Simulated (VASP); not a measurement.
# C in VASP: single point with PBEsol+D4

Aim: the single point of C with PBEsol+D4.

All numbers are computed with VASP 6.6.1; they aren't measurements. Logs are shortened: lines on timing, memory, paths and dates and some standing lists are left out, and cuts for length are marked.

## Step 1: The cell of the first run

The cell holds a slab with vacuum, 8 atoms: a = 4.914 Å, b = 4.914 Å, c = 21.544 Å, α = 90.00°, β = 90.00°, γ = 120.00°.

## Step 2: Single point, PBEsol+D4

INCAR reads:

```
PREC = Accurate ; ENCUT = 520
EDIFF = 1E-6 ; ISMEAR = 0
SIGMA = 0.04 ; LREAL = F
LASPH = T ; NELM = 120
ALGO = Normal ; ISIF = 2
LWAVE = F ; LCHARG = T
LDIPOL = T ; IDIPOL = 3
DIPOL = 0.5 0.5 0.691 ; GGA = PS
IVDW = 13 ; LELF = T
LVHAR = T ; LVACPOTAV = T
NBANDS = 26 ; GGA_COMPAT = F
NELMDL = -8
```

KPOINTS reads:

```
Automatic mesh
0
Gamma
  9 9 1
```

POSCAR reads:

```
C
1.0
    4.9137360719      0.0000000000      0.0000000000
   -2.4568680360      4.2554202657      0.0000000000
    0.0000000000      0.0000000000     21.5439266075
C
8
Direct
    0.8332995914     -0.0000659865      0.6911522171
    0.8333010887      0.5000337419      0.6911522171
    0.3333333333      0.0000000000      0.6908912652
    0.3333993199      0.5000322446      0.6911522171
   -0.0000659865      0.8332995914      0.6911522171
    0.0000000000      0.3333333333      0.6908912652
    0.5000337419      0.8333010887      0.6911522171
    0.5000322446      0.3333993199      0.6911522171
```

Potentials or basis: VASP PAW PBE potentials, release 64 (C).

Launch:

```console
$ cat potpaw_PBE.64/C/POTCAR > POTCAR
$ mpirun -np 1 vasp_std > vasp.out
```

OUTCAR:

```text
PREC = Accurate
   ENCUT = 520
   EDIFF = 1E-6
   ISMEAR = 0
   LREAL = F
   LASPH = T
   NELM = 120
   ISIF = 2
   GGA = PS
   IVDW = 13
   NELMDL = -8

 ion  position               nearest neighbor table
   1  0.833  1.000  0.691-   7 1.42   5 1.42   6 1.42
   2  0.833  0.500  0.691-   5 1.42   8 1.42   6 1.42
   3  0.333  0.000  0.691-   5 1.42   8 1.42   7 1.42
   4  0.333  0.500  0.691-   8 1.42   7 1.42   6 1.42
   5  1.000  0.833  0.691-   2 1.42   1 1.42   3 1.42
   6  0.000  0.333  0.691-   1 1.42   4 1.42   2 1.42
   7  0.500  0.833  0.691-   1 1.42   4 1.42   3 1.42
   8  0.500  0.333  0.691-   4 1.42   2 1.42   3 1.42

  LATTYP: Found a hexagonal cell.
 ALAT       =     4.9137360719
 C/A-ratio  =     4.3844289340

  Lattice vectors:

 A1 = (   4.9137360719,   0.0000000000,   0.0000000000)
 A2 = (  -2.4568680360,   4.2554202657,   0.0000000000)
 A3 = (   0.0000000000,   0.0000000000,  21.5439266075)

Analysis of symmetry for initial positions (statically):
=====================================================================
 Subroutine PRICEL returns:
 Original cell was already a primitive cell.

 Routine SETGRP: Setting up the symmetry group for a
 hexagonal supercell.

 Subroutine GETGRP returns: Found 12 space group operations
 (whereof  2 operations were pure point group operations)
 out of a pool of 24 trial point group operations.

The static configuration has the point symmetry C_1h.
 The point group associated with its full space group is C_6v.

Analysis of symmetry for dynamics (positions and initial velocities):
=====================================================================
 Subroutine PRICEL returns:
 Original cell was already a primitive cell.

 Routine SETGRP: Setting up the symmetry group for a
 hexagonal supercell.

 Subroutine GETGRP returns: Found 12 space group operations
 (whereof  2 operations were pure point group operations)
 out of a pool of 24 trial point group operations.

The dynamic configuration has the point symmetry C_1h.
 The point group associated with its full space group is C_6v.

 Subroutine INISYM returns: Found 12 space group operations
 (whereof  2 operations are pure point group operations),
 and found     1 'primitive' translations

----------------------------------------------------------------------------------------

                                     Primitive cell

[... 99 lines left out ...]
   PSTRESS=    0.0 pullay stress
   NELECT =      32.0000    total number of electrons
   NUPDOWN=      -1.0000    fix difference up-down
   EMIN   =  10.00;   EMAX   =-10.00  energy-range for DOS
   EFERMI =   0.00;   METHOD = LEGACY
   ISMEAR =     0;   SIGMA  =   0.04  broadening in eV -4-tet -1-fermi 0-gaus
   EFERMI_NEDOS =   21; number of points for ismear=-14 and -15
   IALGO  =     38    algorithm
   IMIX   =      4    mixing-type and parameters
     AMIX     =   0.40;   BMIX     =  1.00
     AMIX_MAG =   1.60;   BMIX_MAG =  1.00
  volume/ion in A,a.u.               =      56.31       380.00
  Fermi-wavevector in a.u.,A,eV,Ry     =   0.678003  1.281240  6.254440  0.459688
  Thomas-Fermi vector in A             =   1.755779
   LORBIT       =      0    0 simple, 1 ext, 2 COOP (PROOUT), +10 PAW based schemes
   GGA     = PS    functional components
   LHFCALC =     F    Hartree Fock is set to
   AEXX    =    0.0000 exact exchange contribution
   IVDW    =    13    specifies the selected vdW correction
   LEPSILON=     F    determine dielectric tensor
   LRPA    =     F    only Hartree local field effects (RPA)
 non-spin polarized calculation
 Gauss-broadening in eV      SIGMA  =   0.04
  energy-cutoff  :      520.00
  volume of cell :      450.48
 maximum number of plane-waves:     12164
 NGX is ok and might be reduce to    40

 dipolmoment           0.000000      0.000000      0.000000 electrons x Angstroem

 number of electron      32.0000001 magnetization

 dipolmoment           0.000000      0.000000     -0.000000 electrons x Angstroem

 Free energy of the ion-electron system (eV)
  ---------------------------------------------------
  ext. energy  EPLUGINS =         0.00000000
  ---------------------------------------------------
  free energy    TOTEN  =       -77.12702772 eV

  energy without entropy =      -77.12591327  energy(sigma->0) =      -77.12647050

 E-fermi :  -2.8941     XC(G=0):  -2.0195

 val. band max:       -2.8941469429   @ k =   0.3333   0.3333   0.0000
 cond. band min:      -2.8941320917   @ k =   0.3333   0.3333   0.0000
 fundamental gap:      0.0000148513
 Fermi energy:        -2.8941395174

 k-point     1 :       0.0000    0.0000    0.0000
  band No.  band energies     occupation
      1     -22.4675      2.00000
      2     -17.1429      2.00000
      3     -17.1429      2.00000
      4     -17.1366      2.00000
      5     -16.2061      2.00000
      6     -16.2022      2.00000
[... 337 lines left out ...]
     25       3.9879      0.00000
     26       3.9880      0.00000

------------------------ aborting loop because EDIFF is reached ----------------------------------------

  DFT-D4 for vdW energy calculation

  Edisp (eV):   -0.39112

  FORCE on cell =-STRESS in cart. coord.  units (eV):
  Direction    XX          YY          ZZ          XY          YZ          ZX
  --------------------------------------------------------------------------------------
  -------------------------------------------------------------------------------------
  Total       0.49266     0.49266    -0.04417    -0.00000     0.00000    -0.00000
  in kB       1.75219     1.75219    -0.15710    -0.00000     0.00000    -0.00000
  external pressure =        1.12 kB  Pullay stress =        0.00 kB

 VOLUME and BASIS-vectors are now :
 -----------------------------------------------------------------------------
  energy-cutoff  :      520.00
  volume of cell :      450.48
      direct lattice vectors                 reciprocal lattice vectors
     4.913736072  0.000000000  0.000000000     0.203511134  0.117497208  0.000000000
    -2.456868036  4.255420266  0.000000000     0.000000000  0.234994416  0.000000000
     0.000000000  0.000000000 21.543926608     0.000000000  0.000000000  0.046416794

 POSITION                                       TOTAL-FORCE (eV/Angst)
 -----------------------------------------------------------------------------------
      1.63791      4.25514     14.89013        -0.000000      0.023322     -0.024464
      2.86610      2.12785     14.89013         0.020198     -0.011661     -0.024464
      1.63791      0.00000     14.88451         0.000000      0.000000      0.073393
      0.40972      2.12785     14.89013        -0.020198     -0.011661     -0.024464
      2.86610      3.54604     14.89013         0.020198      0.011661     -0.024464
     -0.81896      1.41847     14.88451         0.000000     -0.000000      0.073393
      0.40972      3.54605     14.89013        -0.020198      0.011661     -0.024464
      1.63791      1.41875     14.89013         0.000000     -0.023322     -0.024464
 -----------------------------------------------------------------------------------
    total drift:                               -0.000041     -0.001386     -0.000325

  FREE ENERGIE OF THE ION-ELECTRON SYSTEM (eV)
  ---------------------------------------------------
  free  energy   TOTEN  =       -77.5181444106 eV

  energy  without entropy=      -77.5170299621  energy(sigma->0) =      -77.51758719

 vacuum level on the upper side and lower side of the slab         1.405         1.405
```

OSZICAR:

```text
N       E                     dE             d eps       ncg     rms          rms(c)
DAV:   1     0.258729151337E+03    0.25873E+03   -0.11424E+04   688   0.882E+02
DAV:   2    -0.386192435426E+02   -0.29735E+03   -0.28289E+03  1044   0.208E+02
DAV:   3    -0.810195017712E+02   -0.42400E+02   -0.42128E+02   726   0.892E+01
DAV:   4    -0.822757860839E+02   -0.12563E+01   -0.12469E+01   816   0.195E+01
[... 14 lines left out ...]
DAV:  19    -0.771269745943E+02   -0.14532E-03   -0.80552E-06   618   0.111E-02    0.183E-03
DAV:  20    -0.771270083003E+02   -0.33706E-04   -0.75127E-07   552   0.330E-03    0.970E-04
DAV:  21    -0.771270242610E+02   -0.15961E-04   -0.17830E-07   470   0.183E-03    0.303E-04
DAV:  22    -0.771270270861E+02   -0.28251E-05   -0.31898E-08   456   0.692E-04    0.108E-04
DAV:  23    -0.771270277233E+02   -0.63722E-06   -0.68793E-09   448   0.386E-04
   1 F= -.77518144E+02 E0= -.77517587E+02  d E =-.111445E-02
```

It took 3.7 min on 1 thread of Intel Xeon 8481C, shared host; peak memory 0.59 GiB.

Results:

```yaml
Free_energy: -77.5181 eV
Largest_force: 0.073 eV/Å
Band_gap_on_the_k_mesh: zero (filled and empty bands touch)
Dispersion_energy_per_atom: -0.049 eV
```

Forces in eV/Å, atoms in the order of the input:
```
C    0.000  0.023 -0.024
C    0.020 -0.012 -0.024
C    0.000  0.000  0.073
C   -0.020 -0.012 -0.024
C    0.020  0.012 -0.024
C    0.000  0.000  0.073
C   -0.020  0.012 -0.024
C    0.000 -0.023 -0.024
```

Levels at points of the mesh, in eV from the Fermi level:
| k point | band 13 | band 14 | band 15 | band 16 | band 17 | band 18 | band 19 | band 20 |
| --- | --- | --- | --- | --- | --- | --- | --- | --- |
| (0.00, 0.00, 0.00) | -3.00 | -2.39 | -2.39 | -2.38 | 1.65 | 1.66 | 1.66 | 3.37 |

Caveat: the PAW data sets were made with another functional, which shifts forces and pressure a little.
